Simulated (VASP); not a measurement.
Input of a VASP 6.6.1 run:

The input INCAR:

```
SYSTEM = Y
  ALGO = Normal
  EDIFF = 1E-6
  ENCUT = 520
  GGA = PE
  ISIF = 2
  ISMEAR = -1
  LASPH = .True.
  LCHARG = .True.
  LELF = .True.
  LREAL = .False.
  LVHAR = .True.
  LWAVE = .False.
  NBANDS = 18
  NELM = 60
  PREC = Accurate
  SIGMA = 0.1
```

File KPOINTS:

```
k-points
0
Gamma
  11 11 11
  0 0 0
```

Contents of POSCAR:

```
Y
1.0
    0.0000000000      2.7183112948      2.7183112948
    2.7183112948      0.0000000000      2.7183112948
    2.7183112948      2.7183112948      0.0000000000
Y
2
Direct
   -0.1250000000     -0.1250000000     -0.1250000000
    0.1250000000      0.1250000000      0.1250000000
```

Potentials or basis: VASP PAW PBE potentials, release 64 (Y_sv).

Run with:

```console
$ cat potpaw_PBE.64/Y_sv/POTCAR > POTCAR
$ mpirun -np 1 vasp_std > vasp.out
```

(1) What does it give for the band gap on the k mesh?

(2) What does it give for the pressure?

## Answers

(1) zero (bands 11 and 12 overlap by 1.15 eV).

(2) 42.0 GPa.

Caveat: the cell stands under pressure.

Time and hardware: the PBE single point behind this (2 atoms in its input) took 90 s (wall time) on one MPI rank of virtual AMD Turin. The host was shared with other jobs, which can slow a run.
